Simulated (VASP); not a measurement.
Ni2Ge: single point with PBE

Crystal: Ni2Ge.

```
Ni Ge
1.0
     2.75501    0.00000    0.00000
     0.00000    2.75501    0.00000
     0.00000    0.00000    6.00409
Ni Ge
2 1
Direct
  0.50000 0.50000 0.26608
  0.50000 0.50000 0.73392
  0.50000 0.50000 0.00000
```

The cell was built from a structure type or drawn by symmetry, and may not be a known phase.

| Item | Value |
| --- | --- |
| Program | VASP 6.6.1 |
| Task | single point |
| Functional | PBE |
| Potentials or basis | VASP PAW PBE potentials, release 64 (Ni, Ge_d) |
| Cutoff | 520 eV |
| k mesh | 6 × 6 × 4 |
| Occupations | gaussian, width 0.1 eV |
| Spin | collinear spin, ferromagnetic start |
| Starting moments | [2.0, 2.0, 0.0] μB |

| Item | Value |
| --- | --- |
| Pressure | 94.9 GPa |
| Largest force | 26.966 eV/Å |
| Band gap on the k mesh | zero (filled and empty bands overlap) |
| Net moment | 0.00 μB per cell |
| Valence electrons inside the program's atomic spheres | Ni 9.90; Ge 13.48 |

Forces on the atoms (eV/Å):
```
Ni    0.000   0.000  26.966
Ni    0.000   0.000 -26.966
Ge    0.000   0.000   0.000
```

Stress tensor (GPa, compression positive):
```
 -5.23   0.00   0.00
  0.00  -5.23   0.00
  0.00   0.00 295.12
```

Levels at points of the mesh, in eV from the Fermi level:
Spin up:
```tsv
k point	band 13	band 14	band 15	band 16	band 17	band 18	band 19	band 20	band 21	band 22
(0.00, 0.00, 0.00)	-2.24	-2.09	-1.56	-1.56	-0.46	-0.45	7.11	7.11	7.86	10.76
(0.50, 0.00, 0.00)	-1.86	-1.50	-0.99	-0.94	-0.76	1.64	1.96	2.11	4.27	9.70
(0.50, 0.50, 0.00)	-2.11	-0.11	-0.11	0.01	0.01	0.40	4.98	5.55	5.60	5.60
(0.00, 0.00, 0.50)	-2.16	-1.74	-1.74	-0.47	-0.45	0.35	3.53	7.34	7.34	10.76
(0.50, 0.00, 0.50)	-1.66	-0.98	-0.95	-0.62	-0.15	0.11	1.35	3.93	6.79	8.42
(0.50, 0.50, 0.50)	-2.29	-0.12	-0.10	0.77	0.77	0.80	3.92	3.92	4.99	5.30
```
Spin down:
```csv
k point,band 14,band 15,band 16,band 17,band 18,band 19,band 20,band 21
"(0.00, 0.00, 0.00)",-2.09,-1.56,-1.56,-0.46,-0.45,7.11,7.11,7.86
"(0.50, 0.00, 0.00)",-1.50,-0.99,-0.94,-0.76,1.64,1.96,2.11,4.27
"(0.50, 0.50, 0.00)",-0.11,-0.11,0.01,0.01,0.40,4.98,5.55,5.60
"(0.00, 0.00, 0.50)",-1.74,-1.74,-0.47,-0.45,0.35,3.53,7.34,7.34
"(0.50, 0.00, 0.50)",-0.98,-0.95,-0.62,-0.15,0.11,1.35,3.93,6.79
"(0.50, 0.50, 0.50)",-0.12,-0.10,0.77,0.77,0.80,3.92,3.92,4.99
```

Run time: 89 s on 1 thread of Intel(R) Xeon(R) Platinum 8259CL CPU @ 2.50GHz (Skylake/Cascade Lake), on a shared host, peak memory 0.2 GiB.

Caveat: the k points lie up to 0.38 Å⁻¹ apart, too coarse for converged energies and pressures of a metal; atoms lie so close that the PAW spheres overlap strongly, which falsifies energies and pressures; forces of over 1 eV/Å act on the atoms, so gaps and moduli don't describe the material at rest.
